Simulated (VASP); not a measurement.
A run of VASP 6.6.1:

The input INCAR:

```
ALGO = Normal
EDIFF = 1E-6
ENCUT = 500
GGA = PE
GGA_COMPAT = False
ISIF = 2
ISMEAR = 0
LASPH = True
LCHARG = False
LREAL = False
LWAVE = False
NBANDS = 12
NELM = 120
PREC = Accurate
SIGMA = 0.1
```

The input KPOINTS:

```
k-points
0
Gamma
  18 18 18
```

Contents of POSCAR:

```
Au
1.0
    0.0000000000      2.0790676196      2.0790676196
    2.0790676196      0.0000000000      2.0790676196
    2.0790676196      2.0790676196      0.0000000000
Au
1
Direct
    0.0000000000      0.0000000000      0.0000000000
```

Potentials or basis: VASP PAW PBE potentials, release 64 (Au).

Launch:

```bash
$ cat potpaw_PBE.64/Au/POTCAR > POTCAR
$ mpirun -np 1 vasp_std > vasp.out
```

Hardware: 1 thread of Intel Xeon 8481C, with other jobs on the host.

Task: How long does it take, and how much memory?

Result: It took 18 s on 1 thread of Intel Xeon 8481C (shared host), peak memory 0.17 GiB. Counts: scf iterations 11, k points 195.
